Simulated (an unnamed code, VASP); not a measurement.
**Eu: VASP beside the unnamed code**

The input INCAR:

```
PREC     = Accurate       # precision mode
ENCUT    = 520            # plane-wave cutoff, eV
EDIFF    = 1E-8           # SCF threshold, eV
ISMEAR   = -1             # smearing method
SIGMA    = 0.03           # smearing width, eV
LREAL    = False          # projectors in reciprocal space
LASPH    = True           # aspherical terms in the spheres
NELM     = 150            # most SCF steps
ALGO     = Normal         # electronic algorithm
ISIF     = 2              # what is computed and relaxed
LWAVE    = False          # write WAVECAR
LCHARG   = False          # write CHGCAR
ISPIN    = 2              # spin polarisation
MAGMOM   = 7              # initial moments
LORBIT   = 11             # projections on sites
LMAXMIX  = 6              # l up to which the mixer works
GGA      = PE             # functional
LEFG     = True         
NBANDS   = 18             # bands
```

The input KPOINTS:

```
Automatic mesh
0
Gamma
  12 12 12
```

File POSCAR:

```
Eu
1.0
    0.0000000000      2.7418205909      2.7418205909
    2.7418205909      0.0000000000      2.7418205909
    2.7418205909      2.7418205909      0.0000000000
Eu
1
Direct
    0.0000000000      0.0000000000      0.0000000000
```

Input for the unnamed code:

```yaml
crystal:
  lattice:
    - [0.0, 2.7418205909, 2.7418205909]
    - [2.7418205909, 0.0, 2.7418205909]
    - [2.7418205909, 2.7418205909, 0.0]
  atoms:
    - { symbol: Eu, position: [0.0, 0.0, 0.0], spin: 7.0 }
magnetization:
  spin_polarized: true
kpoints:
  mp_grid: { grid: [12, 12, 12] }
  band_path:
    path:
      - [0.0, 0.0, 0.0]
      - [0.5, 0.0, 0.5]
      - [0.625, 0.25, 0.625]
      - [0.375, 0.375, 0.75]
      - [0.0, 0.0, 0.0]
      - [0.5, 0.5, 0.5]
      - [0.5, 0.25, 0.75]
      - [0.5, 0.0, 0.5]
    npoints: 8
scf:
  occupations: { method: fermi_dirac, width: 0.03 }
hamiltonian:
  xc: pbe
  pseudopotentials: { kind: paw }
output:
  forces: true
  stress: true
  eigenvalues: true
  efg: { contact_densities: true }
  populations: true
  bader: true
  dos: { projected: true, de: 0.2, e_range: [-14, 8] }
```

Alike in both runs: task electric field gradients; functional PBE; k mesh 12 × 12 × 12; occupations fermi-dirac, width 0.03 eV; collinear spin.

|  | VASP | unnamed code |
| --- | --- | --- |
| version | VASP 6.6.1 | unnamed code |
| potentials or method | VASP PAW PBE potentials, release 64 (Eu) | PAW with the unnamed code's default frozen-core files, scalar-relativistic |
| plane-wave cutoff (eV) | 520 | 420 |
| valence electrons in the cell | 17 | 17 |

|  | VASP | unnamed code | unnamed code less VASP |
| --- | --- | --- | --- |
| pressure (GPa) | -0.2 | 0.0 | +0.26 |
| net moment per atom (μB) | 7.55 | 7.56 | +0.006 |
| size of the moment on the site where the two differ most (μB) | 6.74 | 7.20 | +0.462 |

Site moments also hang on the region over which each program counts them.

Neither program's run includes spin-orbit coupling.

How long it took:

- unnamed code: 10 s of wall time on 1 thread (processor not recorded), started by `dft run input.yaml --threads 1 --pin off --max-ram 3072MiB --backend cpu --events-out ev --progress --plain --runs-dir out`.

Each time is that of a single run on a shared host, so it is rough. A time includes anything else that the run computed. The unnamed code was a development build.
